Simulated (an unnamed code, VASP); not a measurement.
**Mo in VASP and in the unnamed code**

```xyz
8
Lattice="0.0000 0.0000 -5.0678 5.4976 0.0000 0.0000 -2.7488 -4.7611 0.0000" Properties=species:S:1:pos:R:3 pbc="T T T"
Mo   -1.3744   -2.3805   -1.2670
Mo   -1.3744   -2.3805   -3.8009
Mo    1.3744   -2.3805   -1.2670
Mo    1.3744   -2.3805   -3.8009
Mo    2.7488   -4.7611   -1.2670
Mo    2.7488   -4.7611   -3.8009
Mo    0.0000   -4.7611   -1.2670
Mo    0.0000   -4.7611   -3.8009
```

Alike in both runs: task single point; functional r2SCAN; k mesh 8 × 6 × 6; occupations gaussian, width 0.15 eV; no spin polarisation.

|  | VASP | unnamed code |
| --- | --- | --- |
| version | VASP 6.6.1 | unnamed code |
| potentials or method | VASP PAW PBE potentials, release 64 (Mo_sv) | scalar-relativistic, plane waves, PAW |
| plane-wave cutoff (eV) | 520 | 500 |
| valence electrons in the cell | 112 | 112 |

The unnamed code gave:

```
gap on the k mesh at the Fermi level (eV)                     : none
pressure (GPa)                                                : -0.1
traceless stress, the component that is largest in VASP (GPa) : -1.46
```

Task: Estimate VASP's values.

Result: gap on the k mesh at the Fermi level (eV): none; pressure (GPa): 1.0; traceless stress, the component that is largest in VASP (GPa): -1.20.

VASP's potentials were made for PBE, not for r2SCAN. A gap of «none» marks a metal or a gap that the smearing closes.

Run times:

- unnamed code: 20 s of wall time on 2 threads of an Arm Neoverse V2, started by `dft run input.yaml --threads 2 --pin off --max-ram 5120MiB --backend cpu --events-out ev --progress --plain --runs-dir out`.

Each time is that of a single run on a host shared with other jobs, which can slow it. A run may also have computed things that aren't shown. The unnamed code was a development build. These times show the scale of the cost.
